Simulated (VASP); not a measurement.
## ZnSe: relaxation of the atoms with PBEsol

The system is ZnSe.

```
CELL_PARAMETERS angstrom
0.04645 2.84981 2.84981
2.84981 0.04645 2.84981
2.84981 2.84981 0.04645
ATOMIC_POSITIONS crystal
Zn 0.00140 0.00140 0.00140
Se 0.24860 0.24860 0.24860
```

This cell differs from its parent crystal: strained cell.

```json
{"Program": "VASP 6.6.1", "Task": "relaxation of the atoms", "Functional": "PBEsol", "Potentials or basis": "VASP PAW PBE potentials, release 64 (Zn, Se)", "Cutoff": "450 eV", "k mesh": "9 × 9 × 9", "Occupations": "gaussian, width 0.02 eV", "Spin": "no spin polarisation", "Dipole correction": "no", "Further INCAR settings": "ALGO = Normal; EDIFF = 1e-07; IBRION = 2; EDIFFG = -0.002; NSW = 60"}
```

* Energy gained by relaxing: 0.0 meV/atom
* Ionic steps: 2
* Pressure after relaxing: -0.5 GPa
* Band gap on the k mesh: 1.14 eV

Stress tensor (GPa, compression positive):
```
-0.49 -0.65 -0.65
-0.65 -0.49 -0.65
-0.65 -0.65 -0.49
```

Final structure:
```
Zn Se
1.0
     0.04645    2.84981    2.84981
     2.84981    0.04645    2.84981
     2.84981    2.84981    0.04645
Zn Se
1 1
Direct
  0.00138 0.00138 0.00138
  0.24862 0.24862 0.24862
```

Levels at points of the mesh, in eV from the valence-band top:
| k point | band 6 | band 7 | band 8 | band 9 | band 10 | band 11 | band 12 | band 13 |
| --- | --- | --- | --- | --- | --- | --- | --- | --- |
| (0.00, 0.00, 0.00) | -6.26 | -0.15 | 0.00 | 0.00 | 1.14 | 5.50 | 5.78 | 5.78 |

Run time: 51 s on 1 thread of Oxide Virtual Turin-like Processor (shared host), peak memory 0.15 GiB.

Caveat: the cell differs from its parent crystal (strained cell); the PAW data sets were made with another functional, which shifts forces and pressure a little.
